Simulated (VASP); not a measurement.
# ZnO in VASP: notebook

Runs on ZnO. Level: PBE+D3(BJ). Tasks: single point.

Everything below comes from runs of VASP 6.6.1. Logs are shortened: lines on timing, memory, paths and dates and some standing lists are left out, and cuts for length are marked.

## 1. The cell of the first run

The cell holds a slab with vacuum, 2 atoms: a = 3.360 Å, b = 3.360 Å, c = 28.000 Å, α = 90.00°, β = 90.00°, γ = 120.00°.

## 2. Single point, PBE+D3(BJ)

Input file INCAR:

```
PREC = Accurate
ENCUT = 520
EDIFF = 1E-6
ISMEAR = 0
SIGMA = 0.02
LREAL = False
LASPH = True
NELM = 120
ALGO = Normal
ISIF = 2
LWAVE = False
LCHARG = False
LDIPOL = True
IDIPOL = 3
DIPOL = 0.5 0.5 0.500
GGA = PE
IVDW = 12
NBANDS = 16
GGA_COMPAT = False
NELMDL = -8
```

Input file KPOINTS:

```
regular mesh
0
Gamma
  9 9 1
```

Input file POSCAR:

```
ZnO
1.0
    3.3600000000      0.0000000000      0.0000000000
   -1.6800000000      2.9098453567      0.0000000000
    0.0000000000      0.0000000000     28.0000000000
Zn O
1 1
Direct
    0.3333333333      0.6666666667      0.5101964286
    0.6666666667      0.3333333333      0.4898035714
```

Potentials or basis: VASP PAW PBE potentials, release 64 (Zn, O).

The run is started by

```sh
$ cat potpaw_PBE.64/Zn/POTCAR potpaw_PBE.64/O/POTCAR > POTCAR
$ mpirun -np 1 vasp_std > vasp.out
```

OUTCAR:

```text
PREC = Accurate
   ENCUT = 520
   EDIFF = 1E-6
   ISMEAR = 0
   LREAL = False
   LASPH = True
   NELM = 120
   ISIF = 2
   GGA = PE
   IVDW = 12
   NELMDL = -8
 IVDW          = 12

 ion  position               nearest neighbor table
   1  0.333  0.667  0.510-   2 2.02   2 2.02   2 2.02
   2  0.667  0.333  0.490-   1 2.02   1 2.02   1 2.02

  LATTYP: Found a hexagonal cell.
 ALAT       =     3.3600000000
 C/A-ratio  =     8.3333333333

  Lattice vectors:

 A1 = (   3.3600000000,   0.0000000000,   0.0000000000)
 A2 = (  -1.6800000000,   2.9098453567,   0.0000000000)
 A3 = (   0.0000000000,   0.0000000000,  28.0000000000)

Analysis of symmetry for initial positions (statically):
=====================================================================
 Subroutine PRICEL returns:
 Original cell was already a primitive cell.

 Routine SETGRP: Setting up the symmetry group for a
 hexagonal supercell.

 Subroutine GETGRP returns: Found  6 space group operations
 (whereof  6 operations were pure point group operations)
 out of a pool of 24 trial point group operations.

The static configuration has the point symmetry C_3v.

Analysis of symmetry for dynamics (positions and initial velocities):
=====================================================================
 Subroutine PRICEL returns:
 Original cell was already a primitive cell.

 Routine SETGRP: Setting up the symmetry group for a
 hexagonal supercell.

 Subroutine GETGRP returns: Found  6 space group operations
 (whereof  6 operations were pure point group operations)
 out of a pool of 24 trial point group operations.

The dynamic configuration has the point symmetry C_3v.

 Subroutine INISYM returns: Found  6 space group operations
 (whereof  6 operations are pure point group operations),
 and found     1 'primitive' translations

----------------------------------------------------------------------------------------

                                     Primitive cell

  volume of cell :     273.7583

  direct lattice vectors                    reciprocal lattice vectors
     3.360000000  0.000000000  0.000000000     0.297619048  0.171830437  0.000000000
    -1.680000000  2.909845357  0.000000000     0.000000000  0.343660875  0.000000000
     0.000000000  0.000000000 28.000000000     0.000000000  0.000000000  0.035714286

  length of vectors
     3.360000000  3.360000000 28.000000000     0.343660875  0.343660875  0.035714286

  position of ions in fractional coordinates (direct lattice)
[... 72 lines left out ...]
   ISIF   =      2    stress and relaxation
   ISYM   =      2    0-nonsym 1-usesym 2-fastsym
   POTIM  = 0.5000    time-step for ionic-motion
   TEBEG  =    0.0;   TEEND  =   0.0 temperature during run
   PSTRESS=    0.0 pullay stress
   NELECT =      18.0000    total number of electrons
   NUPDOWN=      -1.0000    fix difference up-down
   EMIN   =  10.00;   EMAX   =-10.00  energy-range for DOS
   EFERMI =   0.00;   METHOD = LEGACY
   ISMEAR =     0;   SIGMA  =   0.02  broadening in eV -4-tet -1-fermi 0-gaus
   EFERMI_NEDOS =   21; number of points for ismear=-14 and -15
   IALGO  =     38    algorithm
   IMIX   =      4    mixing-type and parameters
     AMIX     =   0.40;   BMIX     =  1.00
     AMIX_MAG =   1.60;   BMIX_MAG =  1.00
  volume/ion in A,a.u.               =     136.88       923.71
  Fermi-wavevector in a.u.,A,eV,Ry     =   0.660759  1.248654  5.940342  0.436603
  Thomas-Fermi vector in A             =   1.733307
   LORBIT       =      0    0 simple, 1 ext, 2 COOP (PROOUT), +10 PAW based schemes
   GGA     = PE    functional components
   LHFCALC =     F    Hartree Fock is set to
   AEXX    =    0.0000 exact exchange contribution
   IVDW    =    12    specifies the selected vdW correction
   LEPSILON=     F    determine dielectric tensor
   LRPA    =     F    only Hartree local field effects (RPA)
 non-spin polarized calculation
 Gauss-broadening in eV      SIGMA  =   0.02
  energy-cutoff  :      520.00
  volume of cell :      273.76
 maximum number of plane-waves:      7389
 NGX is ok and might be reduce to    28
   NGX = 13   NGY = 13   NGZ =105

 dipolmoment           0.000000      0.000000      0.000000 electrons x Angstroem

 number of electron      17.9999996 magnetization

 dipolmoment           0.000000      0.000000     -0.171319 electrons x Angstroem

 Free energy of the ion-electron system (eV)
  ---------------------------------------------------
  ext. energy  EPLUGINS =         0.00000000
  ---------------------------------------------------
  free energy    TOTEN  =        -7.86340720 eV

  energy without entropy =       -7.86340720  energy(sigma->0) =       -7.86340720

 E-fermi :  -5.1007     XC(G=0):  -1.4848

 val. band max:       -5.2330704587   @ k =   0.0000   0.0000   0.0000
 cond. band min:      -3.8970667835   @ k =   0.0000   0.0000   0.0000
 fundamental gap:      1.3360036753
 Fermi energy:        -5.1007143222

 k-point     1 :       0.0000    0.0000    0.0000
  band No.  band energies     occupation
      1     -21.7006      2.00000
      2     -10.6278      2.00000
      3     -10.6278      2.00000
      4     -10.1971      2.00000
      5      -9.9338      2.00000
      6      -9.9338      2.00000
[... 205 lines left out ...]
      3     -10.1826      2.00000
      4     -10.1455      2.00000
      5      -9.8612      2.00000
      6      -9.5092      2.00000
[... 8 lines left out ...]
     15       4.8886      0.00000
     16       4.9909      0.00000

------------------------ aborting loop because EDIFF is reached ----------------------------------------

 vacuum level on the upper side and lower side of the slab       (xc-potential included)        -1.564         1.547

 Edisp (eV)   -0.15324

 E8    (eV) :    -0.0618

  FORCE on cell =-STRESS in cart. coord.  units (eV):
  Direction    XX          YY          ZZ          XY          YZ          ZX
  --------------------------------------------------------------------------------------
  -------------------------------------------------------------------------------------
  Total      -2.80849    -2.80849    -1.25148     0.00000    -0.00000    -0.00000
  in kB     -16.43678   -16.43678    -7.32433     0.00000    -0.00000    -0.00000
  external pressure =      -13.40 kB  Pullay stress =        0.00 kB

 VOLUME and BASIS-vectors are now :
 -----------------------------------------------------------------------------
  energy-cutoff  :      520.00
  volume of cell :      273.76
      direct lattice vectors                 reciprocal lattice vectors
     3.360000000  0.000000000  0.000000000     0.297619048  0.171830437  0.000000000
    -1.680000000  2.909845357  0.000000000     0.000000000  0.343660875  0.000000000
     0.000000000  0.000000000 28.000000000     0.000000000  0.000000000  0.035714286

 POSITION                                       TOTAL-FORCE (eV/Angst)
 -----------------------------------------------------------------------------------
     -0.00000      1.93990     14.28550        -0.000000      0.000000     -2.170148
      1.68000      0.96995     13.71450         0.000000     -0.000000      2.170148
 -----------------------------------------------------------------------------------
    total drift:                               -0.000001      0.000000     -0.001564

  FREE ENERGIE OF THE ION-ELECTRON SYSTEM (eV)
  ---------------------------------------------------
  free  energy   TOTEN  =        -8.0166508896 eV

  energy  without entropy=       -8.0166508896  energy(sigma->0) =       -8.01665089

 vacuum level on the upper side and lower side of the slab        -1.021         2.150
```

stdout:

```text
POSCAR found type information on POSCAR ZnO
 POSCAR found :  2 types and       2 ions
 scaLAPACK will be used
 LDA part: xc-table for (Slater+PW92), standard interpolation
 POSCAR, INCAR and KPOINTS ok, starting setup
 FFT: planning ... GRIDC
 FFT: planning ... GRID_SOFT
 FFT: planning ... GRID
 WAVECAR not read
 entering main loop
```

It used 120 s of CPU time on 1 thread of Intel(R) Xeon(R) Processor (Emerald Rapids) (shared host).

What came out:

```
Free energy                : -8.0167 eV
Largest force              : 2.170 eV/Å
Band gap on the k mesh     : 1.34 eV
Dispersion energy per atom : -0.077 eV
```

Forces in eV/Å, atoms in the order of the input:
```
Zn   0.000  0.000 -2.170
O    0.000  0.000  2.170
```

## 3. Single point, PBE+D3(BJ)

This run uses another cell than the first one.

Input file INCAR:

```
PREC = Accurate
ENCUT = 520
EDIFF = 1E-6
ISMEAR = 0
SIGMA = 0.02
LREAL = F
LASPH = T
NELM = 120
ALGO = Normal
ISIF = 2
LWAVE = F
LCHARG = T
LDIPOL = T
IDIPOL = 3
DIPOL = 0.5 0.5 0.500
GGA = PE
IVDW = 12
LELF = T
LVHAR = T
LVACPOTAV = T
NBANDS = 16
GGA_COMPAT = F
NELMDL = -8
```

KPOINTS is that of step 2.

Input file POSCAR:

```
ZnO
1.0
    3.1910000000      0.0000000000      0.0000000000
   -1.5955000000      2.7634870635      0.0000000000
    0.0000000000      0.0000000000     28.0000000000
Zn O
1 1
Direct
    0.3333333333      0.6666666667      0.5178571429
    0.6666666667      0.3333333333      0.4821428571
```

Potentials or basis: VASP PAW PBE potentials, release 64 (Zn, O).

The run is started by

```sh
$ cat potpaw_PBE.64/Zn/POTCAR potpaw_PBE.64/O/POTCAR > POTCAR
$ mpirun -np 1 vasp_std > vasp.out
```

It took 2.3 min on 1 thread of Intel Xeon (Emerald Rapids), shared host; peak memory 0.36 GiB.

The run converged. Its results:

- Free energy: -6.9437 eV
- Largest force: 3.834 eV/Å
- Band gap on the k mesh: 0.25 eV
- Dispersion energy per atom: -0.084 eV

Forces in eV/Å, atoms in the order of the input:
```
Zn   0.000  0.000 -3.834
O    0.000  0.000  3.834
```

Levels at points of the mesh, in eV from the valence-band top:
```tsv
k point	band 6	band 7	band 8	band 9	band 10	band 11	band 12	band 13
(0.00, 0.00, 0.00)	-5.33	-3.61	0.00	0.00	0.25	3.04	3.59	4.54
```

Caveat: semilocal functionals underestimate gaps, and a narrow one can read as zero.

## 4. Single point, PBE+D3(BJ)

This run uses another cell than the first one.

Input file INCAR:

```
ALGO     = Normal         # electronic algorithm
DIPOL    = 0.5 0.5 0.500
EDIFF    = 1E-6           # SCF threshold, eV
ENCUT    = 520            # plane-wave cutoff, eV
GGA      = PE             # functional
GGA_COMPAT= F            
IDIPOL   = 3            
ISIF     = 2              # what is computed and relaxed
ISMEAR   = 0              # smearing method
IVDW     = 12             # dispersion correction
LASPH    = T              # aspherical terms in the spheres
LCHARG   = F              # write CHGCAR
LDIPOL   = T            
LREAL    = F              # projectors in reciprocal space
LWAVE    = F              # write WAVECAR
NBANDS   = 16             # bands
NELM     = 120            # most SCF steps
NELMDL   = -8           
PREC     = Accurate       # precision mode
SIGMA    = 0.02           # smearing width, eV
```

Input file KPOINTS:

```
k-points
0
Gamma
  9 9 1
```

Input file POSCAR:

```
ZnO
1.0
    3.3170000000      0.0000000000      0.0000000000
   -1.6585000000      2.8726062643      0.0000000000
    0.0000000000      0.0000000000     28.0000000000
Zn O
1 1
Direct
    0.3333333333      0.6666666667      0.5051071429
    0.6666666667      0.3333333333      0.4948928571
```

Potentials or basis: VASP PAW PBE potentials, release 64 (Zn, O).

The run is started by

```sh
$ cat potpaw_PBE.64/Zn/POTCAR potpaw_PBE.64/O/POTCAR > POTCAR
$ mpirun -np 1 vasp_std > vasp.out
```

OUTCAR:

```text
EDIFF = 1E-6
   ENCUT = 520
   GGA = PE
   ISIF = 2
   ISMEAR = 0
   IVDW = 12
   LASPH = T
   LREAL = F
   NELM = 120
   NELMDL = -8
   PREC = Accurate
 IVDW          = 12

 ion  position               nearest neighbor table
   1  0.333  0.667  0.505-   2 1.94   2 1.94   2 1.94
   2  0.667  0.333  0.495-   1 1.94   1 1.94   1 1.94

  LATTYP: Found a hexagonal cell.
 ALAT       =     3.3170000000
 C/A-ratio  =     8.4413626771

  Lattice vectors:

 A1 = (   3.3170000000,   0.0000000000,   0.0000000000)
[... 407 lines left out ...]

 Edisp (eV)   -0.15822

 E8    (eV) :    -0.0637

  FORCE on cell =-STRESS in cart. coord.  units (eV):
  Direction    XX          YY          ZZ          XY          YZ          ZX
  --------------------------------------------------------------------------------------
  -------------------------------------------------------------------------------------
  Total      -1.29382    -1.29382    -0.28336    -0.00000    -0.00000    -0.00000
  in kB      -7.76971    -7.76971    -1.70164    -0.00000    -0.00000    -0.00000
  external pressure =       -5.75 kB  Pullay stress =        0.00 kB

 VOLUME and BASIS-vectors are now :
 -----------------------------------------------------------------------------
  energy-cutoff  :      520.00
  volume of cell :      266.80
      direct lattice vectors                 reciprocal lattice vectors
     3.317000000  0.000000000  0.000000000     0.301477238  0.174057965  0.000000000
    -1.658500000  2.872606264  0.000000000     0.000000000  0.348115930  0.000000000
     0.000000000  0.000000000 28.000000000     0.000000000  0.000000000  0.035714286

 POSITION                                       TOTAL-FORCE (eV/Angst)
 -----------------------------------------------------------------------------------
     -0.00000      1.91507     14.14300         0.000000      0.000000     -0.923888
      1.65850      0.95754     13.85700        -0.000000     -0.000000      0.923888
 -----------------------------------------------------------------------------------
    total drift:                                0.000002     -0.000001     -0.001665

  FREE ENERGIE OF THE ION-ELECTRON SYSTEM (eV)
  ---------------------------------------------------
  free  energy   TOTEN  =        -8.5048229870 eV

  energy  without entropy=       -8.5048229870  energy(sigma->0) =       -8.50482299

 vacuum level on the upper side and lower side of the slab        -0.297         1.427
```

OSZICAR:

```text
N       E                     dE             d eps       ncg     rms          rms(c)
DAV:   1     0.115627542156E+03    0.11563E+03   -0.66285E+03   384   0.820E+02
DAV:   2     0.826497438955E+01   -0.10736E+03   -0.98571E+02   536   0.186E+02
DAV:   3    -0.101174237391E+02   -0.18382E+02   -0.18270E+02   400   0.801E+01
[... 17 lines left out ...]
DAV:  21    -0.834655047883E+01   -0.38050E-04   -0.32373E-06   424   0.278E-02    0.172E-03
DAV:  22    -0.834658948146E+01   -0.39003E-04   -0.31475E-06   352   0.790E-03    0.773E-04
DAV:  23    -0.834659346937E+01   -0.39879E-05   -0.95389E-08   368   0.378E-03    0.364E-04
DAV:  24    -0.834660094870E+01   -0.74793E-05   -0.27063E-07   352   0.260E-03    0.465E-04
DAV:  25    -0.834660161331E+01   -0.66461E-06   -0.27764E-08   384   0.241E-03
   1 F= -.85048230E+01 E0= -.85048230E+01  d E =-.675098E-24
```

stdout:

```text
POSCAR found type information on POSCAR ZnO
 POSCAR found :  2 types and       2 ions
 scaLAPACK will be used
 LDA part: xc-table for (Slater+PW92), standard interpolation
 POSCAR, INCAR and KPOINTS ok, starting setup
 FFT: planning ... GRIDC
 FFT: planning ... GRID_SOFT
 FFT: planning ... GRID
 WAVECAR not read
 entering main loop
```

It took 100 s on 1 thread of Intel Xeon 8481C, shared host; peak memory 0.39 GiB.

What came out:

* Free energy: -8.5048 eV
* Largest force: 0.924 eV/Å
* Band gap on the k mesh: 1.56 eV
* Dispersion energy per atom: -0.079 eV

Forces on the atoms (eV/Å):
```
Zn   0.000  0.000 -0.924
O    0.000  0.000  0.924
```

Levels at points of the mesh, in eV from the valence-band top:
```csv
k point,band 5,band 6,band 7,band 8,band 9,band 10,band 11,band 12,band 13,band 14
"(0.00, 0.00, 0.00)",-4.69,-4.69,-2.28,0.00,0.00,1.56,4.29,4.80,5.48,6.01
```

## 5. Single point, PBE+D3(BJ)

This run uses another cell than the first one.

Input file INCAR:

```
  ALGO = Normal
  DIPOL = 0.5 0.5 0.500
  EDIFF = 1E-6
  ENCUT = 520
  GGA = PE
  GGA_COMPAT = False
  IDIPOL = 3
  ISIF = 2
  ISMEAR = 0
  IVDW = 12
  LASPH = True
  LCHARG = False
  LDIPOL = True
  LREAL = False
  LWAVE = False
  NBANDS = 16
  NELM = 120
  NELMDL = -8
  PREC = Accurate
  SIGMA = 0.02
```

KPOINTS is that of step 4.

Input file POSCAR:

```
ZnO
1.0
    3.2750000000      0.0000000000      0.0000000000
   -1.6375000000      2.8362331974      0.0000000000
    0.0000000000      0.0000000000     28.0000000000
Zn O
1 1
Direct
    0.3333333333      0.6666666667      0.5051071429
    0.6666666667      0.3333333333      0.4948928571
```

The run is started by

```sh
$ cat potpaw_PBE.64/Zn/POTCAR potpaw_PBE.64/O/POTCAR > POTCAR
$ mpirun -np 1 vasp_std > vasp.out
```

It took 85 s on 1 thread of Intel Xeon 8481C, shared host; peak memory 0.36 GiB.

Results (log left out):

```
Free energy                : -8.5253 eV
Largest force              : 0.852 eV/Å
Band gap on the k mesh     : 1.55 eV
Dispersion energy per atom : -0.081 eV
```

Forces on the atoms (eV/Å):
```
Zn   0.000  0.000 -0.852
O    0.000  0.000  0.852
```

Levels at points of the mesh, in eV from the valence-band top:
```tsv
k point	band 7	band 8	band 9	band 10	band 11	band 12
(0.00, 0.00, 0.00)	-2.50	0.00	0.00	1.55	4.19	4.67
```

## 6. Overview

```csv
cell,gap on the mesh (eV),largest force (eV/Å)
"a = 3.360, b = 3.360, c = 28.000 Å, angles 90.0, 90.0, 120.0°, 2 atoms, atomic positions A",1.34,2.17
"a = 3.191, b = 3.191, c = 28.000 Å, angles 90.0, 90.0, 120.0°, 2 atoms, atomic positions B",0.25,3.83
"a = 3.317, b = 3.317, c = 28.000 Å, angles 90.0, 90.0, 120.0°, 2 atoms, atomic positions C",1.56,0.92
"a = 3.275, b = 3.275, c = 28.000 Å, angles 90.0, 90.0, 120.0°, 2 atoms, atomic positions C",1.55,0.85
```

Alike in all rows: task single point; level PBE+D3(BJ); potentials or basis VASP PAW PBE potentials, release 64 (Zn, O); no spin polarisation; k mesh 9 × 9 × 1; cutoff (eV) 520; smearing gaussian 0.02 eV.

Caveats: semilocal functionals underestimate gaps, and a narrow one can read as zero (at least some runs).

Absolute energies hang on the potentials; compare differences alone.
